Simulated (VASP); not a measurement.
# AlNi3 (R-3m) in VASP: notebook

Runs on AlNi3. Level: PBEsol. Tasks: single point.

Program: VASP 6.6.1. These are calculated values, not measurements. Logs are shortened: lines on timing, memory, paths and dates and some standing lists are left out, and cuts for length are marked.

**1. The cell of the first run**

It takes space group R-3m (No. 166, trigonal). Conventional cell: a = 3.803 Å, b = 3.803 Å, c = 9.660 Å, α = 90.00°, β = 90.00°, γ = 120.00°. Within 3.1 Å of Al (site symmetry -3m) lie 14 Ni at 2.34 to 2.72 Å. Within 3.1 Å of Ni (site symmetry 3m) lie 4 Al at 2.34 to 2.41 Å and 10 Ni at 2.34 to 2.72 Å. Ni (site symmetry -3m) has 8 Ni at 2.34 to 2.41 Å and 6 Al at 2.72 Å within 3.1 Å.

**2. Single point, PBEsol (10.08 Å³/atom)**

INCAR

```
SYSTEM = AlNi3
PREC = Accurate ; ENCUT = 520
EDIFF = 1E-7 ; ISMEAR = 0
SIGMA = 0.15 ; LREAL = .False.
LASPH = .True. ; NELM = 60
ALGO = Fast ; ISIF = 2
LWAVE = .False. ; LCHARG = .False.
GGA = PS ; NBANDS = 24
```

KPOINTS

```
Automatic mesh
0
Gamma
  14 14 14
  0 0 0
```

POSCAR

```
AlNi3
1.0
    0.0665027006      2.7552911337      2.7552911337
    2.7552911337      0.0665027006      2.7552911337
    2.7552911337      2.7552911337      0.0665027006
Al Ni
1 3
Direct
    0.5000000000      0.5000000000      0.5000000000
    0.2500000000      0.2500000000      0.2500000000
    0.0000000000      0.0000000000      0.0000000000
    0.7500000000      0.7500000000      0.7500000000
```

Potentials or basis: VASP PAW PBE potentials, release 64 (Al, Ni).

Launch:

```
$ cat potpaw_PBE.64/Al/POTCAR potpaw_PBE.64/Ni/POTCAR > POTCAR
$ mpirun -np 1 vasp_std > vasp.out
```

OUTCAR:

```text
SYSTEM = AlNi3
   PREC = Accurate
   ENCUT = 520
   EDIFF = 1E-7
   ISMEAR = 0
   LREAL = .False.
   LASPH = .True.
   NELM = 60
   ISIF = 2
   GGA = PS

 ion  position               nearest neighbor table
   1  0.500  0.500  0.500-   2 2.34   2 2.34   2 2.34   4 2.34   4 2.34   4 2.34   4 2.41   2 2.41
                             3 2.72   3 2.72   3 2.72   3 2.72   3 2.72   3 2.72
   2  0.250  0.250  0.250-   3 2.34   3 2.34   3 2.34   1 2.34   1 2.34   1 2.34   3 2.41   1 2.41
                             4 2.72   4 2.72   4 2.72   4 2.72   4 2.72   4 2.72
   3  0.000  0.000  0.000-   4 2.34   4 2.34   4 2.34   2 2.34   2 2.34   2 2.34   4 2.41   2 2.41
                             1 2.72   1 2.72   1 2.72   1 2.72   1 2.72   1 2.72
   4  0.750  0.750  0.750-   1 2.34   1 2.34   1 2.34   3 2.34   3 2.34   3 2.34   3 2.41   1 2.41
                             2 2.72   2 2.72   2 2.72   2 2.72   2 2.72   2 2.72

  LATTYP: Found a trigonal (rhomboedric) cell.
 ALAT       =     3.8971375485
 COS(alpha) =     0.5239837337

  Lattice vectors:

 A1 = (   0.0665027006,   2.7552911337,   2.7552911337)
 A2 = (   2.7552911337,   0.0665027006,   2.7552911337)
 A3 = (   2.7552911337,   2.7552911337,   0.0665027006)

Analysis of symmetry for initial positions (statically):
=====================================================================
 Subroutine PRICEL returns:
 Original cell was already a primitive cell.

 Routine SETGRP: Setting up the symmetry group for a
 trigonal (rhombohedral) supercell.

 Subroutine GETGRP returns: Found 12 space group operations
 (whereof 12 operations were pure point group operations)
 out of a pool of 12 trial point group operations.

The static configuration has the point symmetry D_3d.

Analysis of symmetry for dynamics (positions and initial velocities):
=====================================================================
 Subroutine PRICEL returns:
 Original cell was already a primitive cell.

 Routine SETGRP: Setting up the symmetry group for a
 trigonal (rhombohedral) supercell.

 Subroutine GETGRP returns: Found 12 space group operations
 (whereof 12 operations were pure point group operations)
 out of a pool of 12 trial point group operations.

The dynamic configuration has the point symmetry D_3d.

 Subroutine INISYM returns: Found 12 space group operations
 (whereof 12 operations are pure point group operations),
 and found     1 'primitive' translations

----------------------------------------------------------------------------------------

                                     Primitive cell

  volume of cell :      40.3200

  direct lattice vectors                    reciprocal lattice vectors
     0.066502701  2.755291134  2.755291134    -0.188174767  0.183739954  0.183739954
     2.755291134  0.066502701  2.755291134     0.183739954 -0.188174767  0.183739954
     2.755291134  2.755291134  0.066502701     0.183739954  0.183739954 -0.188174767

  length of vectors
     3.897137549  3.897137549  3.897137549     0.320827811  0.320827811  0.320827811

  position of ions in fractional coordinates (direct lattice)
     0.500000000  0.500000000  0.500000000
     0.250000000  0.250000000  0.250000000
     0.000000000  0.000000000  0.000000000
     0.750000000  0.750000000  0.750000000

  ion indices of the primitive-cell ions
   primitive index   ion index
                 1           1
                 2           2
                 3           3
                 4           4

----------------------------------------------------------------------------------------

 KPOINTS: Automatic mesh

Automatic generation of k-mesh.
 Grid dimensions read from file:
 generate k-points for:   14   14   14

 Generating k-lattice:

  Cartesian coordinates                     Fractional coordinates (reciprocal lattice)
    -0.013441055  0.013124282  0.013124282     0.071428571  0.000000000  0.000000000
     0.013124282 -0.013441055  0.013124282     0.000000000  0.071428571  0.000000000
     0.013124282  0.013124282 -0.013441055     0.000000000  0.000000000  0.071428571

  Length of vectors
     0.022916272  0.022916272  0.022916272

  Shift w.r.t. Gamma in fractional coordinates (k-lattice)
     0.000000000  0.000000000  0.000000000

 Subroutine IBZKPT returns following result:
 ===========================================

 Found    288 irreducible k-points:

 Following reciprocal coordinates:
            Coordinates               Weight
  0.000000  0.000000  0.000000      1.000000
  0.071429 -0.000000 -0.000000      6.000000
  0.142857  0.000000 -0.000000      6.000000
  0.214286  0.000000  0.000000      6.000000
  0.285714  0.000000  0.000000      6.000000
  0.357143  0.000000  0.000000      6.000000
[... 16 lines left out ...]
  0.214286  0.142857  0.000000     12.000000
  0.285714  0.142857  0.000000     12.000000
 [... further k-points ...]
   k-points           NKPTS =    288   k-points in BZ     NKDIM =    288   number of bands    NBANDS=     24
   number of dos      NEDOS =    301   number of ions     NIONS =      4
   total plane-waves  NPLWV =  27000
   dimension x,y,z NGX =    30 NGY =   30 NGZ =   30
   dimension x,y,z NGXF=    60 NGYF=   60 NGZF=   60
   ions per type =               1   3
   NGX,Y,Z   is equivalent  to a cutoff of  12.80, 12.80, 12.80 a.u.
   NGXF,Y,Z  is equivalent  to a cutoff of  25.60, 25.60, 25.60 a.u.
 SYSTEM =  AlNi3
   PREC   = accura    normal or accurate (medium, high low for compatibility)
   ISTART =      0    job   : 0-new  1-cont  2-samecut
   ICHARG =      2    charge: 1-file 2-atom 10-const
   ISPIN  =      1    spin polarized calculation?
   LNONCOLLINEAR =      F non collinear calculations
   LSORBIT =      F    spin-orbit coupling
   LASPH  =      T    aspherical Exc in radial PAW
   ENCUT  =  520.0 eV  38.22 Ry    6.18 a.u.   7.25  7.25  7.25*2*pi/ulx,y,z
   NELM   =     60;   NELMIN=  2; NELMDL= -5     # of ELM steps
   EDIFF  = 0.1E-06   stopping-criterion for ELM
   LREAL  =      F    real-space projection
   EDIFFG = 0.1E-05   stopping-criterion for IOM
   NSW    =      0    number of steps for IOM
   IBRION =     -1    ionic relax: 0-MD 1-quasi-New 2-CG
   NFREE  =      0    steps in history (QN), initial steepest desc. (CG)
   ISIF   =      2    stress and relaxation
   ISYM   =      2    0-nonsym 1-usesym 2-fastsym
   POTIM  = 0.5000    time-step for ionic-motion
   TEBEG  =    0.0;   TEEND  =   0.0 temperature during run
   PSTRESS=    0.0 pullay stress
   NELECT =      33.0000    total number of electrons
   NUPDOWN=      -1.0000    fix difference up-down
   EMIN   =  10.00;   EMAX   =-10.00  energy-range for DOS
   EFERMI =   0.00;   METHOD = LEGACY
   ISMEAR =     0;   SIGMA  =   0.15  broadening in eV -4-tet -1-fermi 0-gaus
   EFERMI_NEDOS =   21; number of points for ismear=-14 and -15
   IALGO  =     68    algorithm
   IMIX   =      4    mixing-type and parameters
     AMIX     =   0.40;   BMIX     =  1.00
     AMIX_MAG =   1.60;   BMIX_MAG =  1.00
  volume/ion in A,a.u.               =      10.08        68.02
  Fermi-wavevector in a.u.,A,eV,Ry     =   1.531344  2.893820 31.905840  2.345013
  Thomas-Fermi vector in A             =   2.638701
   LORBIT       =      0    0 simple, 1 ext, 2 COOP (PROOUT), +10 PAW based schemes
   GGA     = PS    functional components
   LHFCALC =     F    Hartree Fock is set to
   AEXX    =    0.0000 exact exchange contribution
   IVDW    =     0    specifies the selected vdW correction
   LEPSILON=     F    determine dielectric tensor
   LRPA    =     F    only Hartree local field effects (RPA)
 non-spin polarized calculation
 RMM-DIIS sequential band-by-band and
 Gauss-broadening in eV      SIGMA  =   0.15
  energy-cutoff  :      520.00
  volume of cell :       40.32
 maximum number of plane-waves:      1099
 NGX is ok and might be reduce to    30

 number of electron      32.9999988 magnetization

 Free energy of the ion-electron system (eV)
  ---------------------------------------------------
  ext. energy  EPLUGINS =         0.00000000
  ---------------------------------------------------
  free energy    TOTEN  =       -23.83579888 eV

  energy without entropy =      -23.80865091  energy(sigma->0) =      -23.82222489

 E-fermi :  11.0833     XC(G=0): -13.4450

 val. band max:       11.0779080012   @ k =  -0.4286  -0.4286   0.1429
 cond. band min:      11.0891219207   @ k =  -0.3571   0.5000   0.1429
 fundamental gap:      0.0112139195
 Fermi energy:        11.0832713347

 k-point     1 :       0.0000    0.0000    0.0000
  band No.  band energies     occupation
      1       0.2325      2.00000
      2       6.9585      2.00000
      3       6.9585      2.00000
      4       7.1001      2.00000
      5       7.2035      2.00000
      6       7.2035      2.00000
[... 16 lines left out ...]
     23      19.2665      0.00000
     24      20.2349      0.00000

 k-point     2 :       0.0714   -0.0000   -0.0000
  band No.  band energies     occupation
      1       0.3151      2.00000
      2       6.9160      2.00000
      3       6.9417      2.00000
      4       7.1376      2.00000
      5       7.2106      2.00000
      6       7.2703      2.00000
[... 16 lines left out ...]
     23      19.5036      0.00000
     24      20.0065      0.00000

 k-point     3 :       0.1429    0.0000   -0.0000
  band No.  band energies     occupation
      1       0.5612      2.00000
      2       6.8774      2.00000
      3       6.9326      2.00000
      4       7.0283      2.00000
      5       7.3638      2.00000
      6       7.4228      2.00000
[... 16 lines left out ...]
     23      19.5559      0.00000
     24      19.8697      0.00000

 k-point     4 :       0.2143    0.0000    0.0000
  band No.  band energies     occupation
      1       0.9651      2.00000
      2       6.8059      2.00000
      3       6.8786      2.00000
      4       6.9609      2.00000
      5       7.5543      2.00000
      6       7.6105      2.00000
[... 16 lines left out ...]
     23      19.7518      0.00000
     24      20.0136      0.00000

 k-point     5 :       0.2857    0.0000    0.0000
  band No.  band energies     occupation
      1       1.5168      2.00000
      2       6.3884      2.00000
      3       6.9079      2.00000
      4       7.0249      2.00000
      5       7.7453      2.00000
      6       7.7946      2.00000
[... 16 lines left out ...]
     23      19.8841      0.00000
     24      20.6847      0.00000

 k-point     6 :       0.3571    0.0000    0.0000
  band No.  band energies     occupation
      1       2.2000      2.00000
      2       5.7048      2.00000
      3       6.9539      2.00000
      4       7.1071      2.00000
      5       7.8715      2.00000
      6       7.9182      2.00000
[... 16 lines left out ...]
     23      19.8843      0.00000
     24      21.6813      0.00000
[... 379 lines left out ...]
 k-point    21 :      -0.0714    0.0714    0.0000
  band No.  band energies     occupation
      1       0.4540      2.00000
      2       6.8502      2.00000
      3       6.9259      2.00000
      4       7.1909      2.00000
      5       7.2409      2.00000
      6       7.3554      2.00000
[... 16 lines left out ...]
     23      19.2577      0.00000
     24      19.4257      0.00000

 k-point    22 :       0.1429    0.1429    0.0000
  band No.  band energies     occupation
      1       0.6626      2.00000
      2       6.5914      2.00000
      3       7.1250      2.00000
      4       7.2855      2.00000
      5       7.3305      2.00000
      6       7.3603      2.00000
[... 16 lines left out ...]
     23      19.0327      0.00000
     24      20.9552      0.00000

 k-point    23 :       0.2143    0.1429    0.0000
  band No.  band energies     occupation
      1       0.9545      2.00000
      2       6.4552      2.00000
      3       7.1686      2.00000
      4       7.2708      2.00000
      5       7.4408      2.00000
      6       7.5252      2.00000
[... 16 lines left out ...]
     23      19.2844      0.00000
     24      21.3934      0.00000

 k-point    24 :       0.2857    0.1429    0.0000
  band No.  band energies     occupation
      1       1.3986      2.00000
      2       6.3144      2.00000
      3       7.1507      2.00000
      4       7.2239      2.00000
      5       7.6009      2.00000
      6       7.6630      2.00000
[... 16 lines left out ...]
     23      19.3195      0.00000
     24      21.5483      0.00000

 [... further k-points ...]

------------------------ aborting loop because EDIFF is reached ----------------------------------------

  FORCE on cell =-STRESS in cart. coord.  units (eV):
  Direction    XX          YY          ZZ          XY          YZ          ZX
  --------------------------------------------------------------------------------------
  -------------------------------------------------------------------------------------
  Total        5.1853758      5.1853758      5.1853758     -1.1370528     -1.1370528     -1.1370528
  in kB      206.0488974    206.0488974    206.0488974    -45.1825451    -45.1825451    -45.1825451
  external PRESSURE =     206.0488974 kB  Pullay stress =       0.0000000 kB

 VOLUME and BASIS-vectors are now :
 -----------------------------------------------------------------------------
  energy-cutoff  :      520.00
  volume of cell :       40.32
      direct lattice vectors                 reciprocal lattice vectors
     0.066502701  2.755291134  2.755291134    -0.188174767  0.183739954  0.183739954
     2.755291134  0.066502701  2.755291134     0.183739954 -0.188174767  0.183739954
     2.755291134  2.755291134  0.066502701     0.183739954  0.183739954 -0.188174767

 POSITION                                       TOTAL-FORCE (eV/Angst)
 -----------------------------------------------------------------------------------
      2.78854      2.78854      2.78854         0.000000     -0.000000      0.000000
      1.39427      1.39427      1.39427        -0.032676     -0.032676     -0.032676
      0.00000      0.00000      0.00000         0.000000      0.000000      0.000000
      4.18281      4.18281      4.18281         0.032676      0.032676      0.032676
 -----------------------------------------------------------------------------------
    total drift:                                0.000000     -0.000000      0.000000

  FREE ENERGIE OF THE ION-ELECTRON SYSTEM (eV)
  ---------------------------------------------------
  free  energy   TOTEN  =       -23.8357988790 eV

  energy  without entropy=      -23.8086509092  energy(sigma->0) =      -23.82222489
```

Run time: 5.4 min. Hardware: 1 thread of Intel Xeon Platinum 8488C (Sapphire Rapids), shared host; peak memory 0.35 GiB.

What came out:

```yaml
Free_energy: -23.8358 eV
Pressure: 20.6 GPa
Largest_force: 0.057 eV/Å
Band_gap_on_the_k_mesh: zero (an odd number of electrons rules out a gap without spin polarisation)
```

Forces on the atoms (eV/Å):
```
Al   0.000  0.000  0.000
Ni  -0.033 -0.033 -0.033
Ni   0.000  0.000  0.000
Ni   0.033  0.033  0.033
```

Levels at points of the mesh, in eV from the Fermi level:
```csv
k point,band 14,band 15,band 16,band 17,band 18,band 19
"(0.00, 0.00, 0.00)",-0.64,-0.58,-0.58,5.31,5.90,5.90
"(0.50, 0.00, 0.00)",-0.70,-0.55,-0.51,-0.15,4.39,4.52
"(0.50, 0.50, 0.00)",-0.85,-0.67,-0.45,-0.39,-0.36,-0.02
"(0.50, 0.50, 0.50)",-0.67,-0.55,-0.55,-0.17,4.76,4.76
```

Caveat: the cell stands under pressure; the PAW data sets were made with another functional, which shifts forces and pressure a little. Spin polarisation is off, so any magnetic state and its effect on volume and gap are missing.

**3. Single point, PBEsol (10.08 Å³/atom)**

INCAR

```
SYSTEM = AlNi3
ALGO = Fast
EDIFF = 1E-6
ENCUT = 520
GGA = PS
ISIF = 2
ISMEAR = 0
LASPH = .True.
LCHARG = .True.
LELF = .True.
LREAL = .False.
LVHAR = .True.
LWAVE = .False.
NBANDS = 24
NELM = 60
PREC = Accurate
SIGMA = 0.15
```

KPOINTS

```
k-points
0
Gamma
  14 14 14
  0 0 0
```

POSCAR

```
AlNi3
1.0
   -0.0655646495      2.6892525576      2.6892525576
    2.6892525576     -0.0655646495      2.6892525576
    2.6892525576      2.6892525576     -0.0655646495
Al Ni
1 3
Direct
    0.5000000000      0.5000000000      0.5000000000
    0.2500000000      0.2500000000      0.2500000000
    0.0000000000      0.0000000000      0.0000000000
    0.7500000000      0.7500000000      0.7500000000
```

Potentials or basis: VASP PAW PBE potentials, release 64 (Al, Ni).

Launch:

```
$ cat potpaw_PBE.64/Al/POTCAR potpaw_PBE.64/Ni/POTCAR > POTCAR
$ mpirun -np 1 vasp_std > vasp.out
```

Run time: 4 min. Hardware: 1 thread of Intel Xeon Platinum 8488C (Sapphire Rapids), shared host; peak memory 0.33 GiB.

The run converged. Its results:

```yaml
Free_energy: -23.8320 eV
Pressure: 20.6 GPa
Largest_force: 0.068 eV/Å
Band_gap_on_the_k_mesh: zero (an odd number of electrons rules out a gap without spin polarisation)
```

Forces on the atoms (eV/Å):
```
Al   0.000  0.000  0.000
Ni   0.039  0.039  0.039
Ni   0.000  0.000  0.000
Ni  -0.039 -0.039 -0.039
```

Stress tensor (GPa, compression positive):
```
20.61  5.16  5.16
 5.16 20.61  5.16
 5.16  5.16 20.61
```

Levels at points of the mesh, in eV from the Fermi level:
```
           k point  band 14  band 15  band 16  band 17  band 18  band 19
(0.00, 0.00, 0.00)    -0.64    -0.58    -0.58     5.54     5.54     6.00
(0.50, 0.00, 0.00)    -0.66    -0.57    -0.52    -0.16     4.56     4.64
(0.50, 0.50, 0.00)    -0.85    -0.67    -0.44    -0.42    -0.35    -0.02
(0.50, 0.50, 0.50)    -0.80    -0.51    -0.51    -0.15     4.32     4.32
```

Caveat: the cell stands under pressure; the PAW data sets were made with another functional, which shifts forces and pressure a little. Spin polarisation is off, so any magnetic state and its effect on volume and gap are missing.

(Part 1 of 2 ends here.)
